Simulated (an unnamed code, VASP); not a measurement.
Given: the input of a run of VASP 6.6.1 on CuAu3.

The input INCAR:

```
PREC = Accurate
ENCUT = 520
EDIFF = 1E-6
ISMEAR = -1
SIGMA = 0.05
LREAL = F
LASPH = T
NELM = 80
ALGO = Fast
ISIF = 2
LWAVE = F
LCHARG = F
GGA = PS
NBANDS = 30
```

Contents of KPOINTS:

```
Automatic mesh
0
Gamma
  9 9 9
```

File POSCAR:

```
CuAu3
1.0
   -2.0038111196      2.0038111196      4.1091338480
    2.0038111196     -2.0038111196      4.1091338480
    2.0038111196      2.0038111196     -4.1091338480
Au Cu
3 1
Direct
    0.5000000000      0.5000000000      0.0000000000
    0.2500000000      0.7500000000      0.5000000000
    0.7500000000      0.2500000000      0.5000000000
    0.0000000000      0.0000000000      0.0000000000
```

Potentials or basis: VASP PAW PBE potentials, release 64 (Au, Cu).

Run with:

```console
$ cat potpaw_PBE.64/Au/POTCAR potpaw_PBE.64/Cu/POTCAR > POTCAR
$ mpirun -np 1 vasp_std > vasp.out
```

Problem. Set up the same calculation for the unnamed code. Potentials there: all-electron LAPW, scalar-relativistic.

Solution. As run (the cutoff follows the program's own potentials):

File input.yaml:

```yaml
crystal:
  lattice:
    - [-2.0038111196, 2.0038111196, 4.109133848]
    - [2.0038111196, -2.0038111196, 4.109133848]
    - [2.0038111196, 2.0038111196, -4.109133848]
  atoms:
    - { symbol: Au, position: [0.5, 0.5, 0.0] }
    - { symbol: Au, position: [0.25, 0.75, 0.5] }
    - { symbol: Au, position: [0.75, 0.25, 0.5] }
    - { symbol: Cu, position: [0.0, 0.0, 0.0] }
kpoints:
  mp_grid: { grid: [9, 9, 9] }
scf:
  occupations: { method: fermi_dirac, width: 0.05 }
hamiltonian:
  xc: pbesol
  pseudopotentials: { kind: all_electron, lapw: { basis_error: 0.001 } }
output:
  forces: true
  stress: true
  eigenvalues: true
```

Potentials or basis: all-electron LAPW, scalar-relativistic.

The run is started by

```console
$ dft run input.yaml --threads 2 --pin off --max-ram 8192MiB --backend cpu --events-out ev --progress --plain --runs-dir out
```

Both were run:

|  | VASP | unnamed code | unnamed code less VASP |
| --- | --- | --- | --- |
| gap on the k mesh at the Fermi level (eV) | none | none | - |
| pressure (GPa) | -7.5 | -7.3 | +0.16 |
| traceless stress, the component that is largest in VASP (GPa) | -0.18 | -0.16 | +0.015 |

VASP's potentials were made for PBE, not for PBEsol. A gap of «none» marks a metal or a gap that the smearing closes. The unnamed code ran all-electron here, and VASP with PAW potentials.

Spin-orbit coupling is off throughout.

Cost of the runs:

- unnamed code: 127 s of wall time on 2 threads of an Intel Xeon at 2.5 GHz (Skylake/Cascade Lake), started by `dft run input.yaml --threads 2 --pin off --max-ram 8192MiB --backend cpu --events-out ev --progress --plain --runs-dir out`.

Each run was timed once on a host shared with other jobs, which can slow it. A time includes anything else that the run computed. The unnamed code was a development build.
